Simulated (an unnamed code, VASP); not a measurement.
## Rh in VASP and in the unnamed code

```
CELL_PARAMETERS angstrom
3.90727 0.00000 0.00000
0.00000 3.90727 0.00000
-1.95364 0.00000 1.85275
ATOMIC_POSITIONS crystal
Rh 0.00000 0.00000 0.00000
Rh 0.50000 0.50000 0.00000
```

Change from the starting cell: band edges of the strained film's bulk.

Alike in both runs: task single point; functional r2SCAN; k mesh 9 × 9 × 18; occupations gaussian, width 0.1 eV; no spin polarisation.

|  | VASP | unnamed code |
| --- | --- | --- |
| version | VASP 6.6.1 | unnamed code |
| potentials or method | VASP PAW PBE potentials, release 64 (Rh_pv) | scalar-relativistic, plane waves, PAW |
| plane-wave cutoff (eV) | 520 | 500 |
| valence electrons in the cell | 30 | 34 |

|  | VASP | unnamed code | unnamed code less VASP |
| --- | --- | --- | --- |
| gap on the k mesh at the Fermi level (eV) | none | none | - |
| pressure (GPa) | -6.5 | -7.6 | -1.05 |
| traceless stress, the component that is largest in VASP (GPa) | 7.58 | 7.53 | -0.049 |

VASP's potentials were made for PBE, not for r2SCAN. A gap of «none» marks a metal or a gap that the smearing closes. The functional is the same, so the differences come from potentials, cutoffs and numerics. VASP's potentials hold 30 valence electrons a cell and the unnamed code's 34, so a difference there can come from the potentials and not from the codes.

Run times:

- unnamed code: 6.2 s of wall time on 8 threads of an AMD EPYC (Zen 3), started by `dft run input.yaml --threads 8 --pin off --max-ram 20480MiB --backend cpu --events-out ev --progress --plain --runs-dir out`.

Each run was timed once on a host shared with other jobs, which can slow it. A time includes anything else that the run computed. The unnamed code was a development build. These times show the scale of the cost.
